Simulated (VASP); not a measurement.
## SrCo2P2: single point with LDA

The system is SrCo2P2.

```
CELL_PARAMETERS angstrom
-1.80719 1.80719 5.63845
1.80719 -1.80719 5.63845
1.80719 1.80719 -5.63845
ATOMIC_POSITIONS crystal
Sr 0.00000 0.00000 0.00000
Co 0.75000 0.25000 0.50000
Co 0.25000 0.75000 0.50000
P 0.35434 0.35434 0.00000
P 0.64566 0.64566 0.00000
```

```yaml
Program: VASP 6.6.1
Task: single point
Functional: LDA
Potentials_or_basis: VASP PAW LDA potentials, release 64 (Sr_sv, Co, P)
Cutoff: 520 eV
k_mesh: 16 × 16 × 16
Occupations: gaussian, width 0.05 eV
Spin: no spin polarisation
```

The pressure is 5.0 GPa and the largest force is 0.013 eV/Å. The band gap on the k mesh is zero (bands 19 and 20 overlap by 1.99 eV).

Forces on the atoms (eV/Å):
```
Sr   0.000  0.000  0.000
Co   0.000  0.000  0.000
Co   0.000  0.000  0.000
P    0.000  0.000 -0.013
P    0.000  0.000  0.013
```

Stress tensor (GPa, compression positive):
```
5.04 0.00 0.00
0.00 5.04 0.00
0.00 0.00 4.77
```

Levels at points of the mesh, in eV from the Fermi level:
```tsv
k point	band 15	band 16	band 17	band 18	band 19	band 20	band 21	band 22	band 23	band 24
(0.00, 0.00, 0.00)	-1.88	-1.14	-0.85	-0.85	-0.33	0.47	2.43	2.43	3.02	4.07
(0.50, 0.00, 0.00)	-2.27	-2.26	-1.90	-1.69	0.42	0.65	0.72	1.86	3.02	4.10
(0.50, 0.50, 0.00)	-2.80	-1.81	-1.48	-1.46	-1.46	-1.41	0.06	0.14	3.96	4.79
(0.50, 0.50, 0.50)	-1.24	-1.13	-0.62	-0.62	-0.33	-0.02	1.24	2.30	2.30	4.04
```

Wall time 22 min on 1 thread of Intel(R) Xeon(R) Platinum 8259CL CPU @ 2.50GHz (Skylake/Cascade Lake), on a shared host, peak memory 0.79 GiB.

Caveat: the cell stands under pressure; the run has no spin polarisation. Spin polarisation is off, so any magnetic state and its effect on volume and gap are missing.
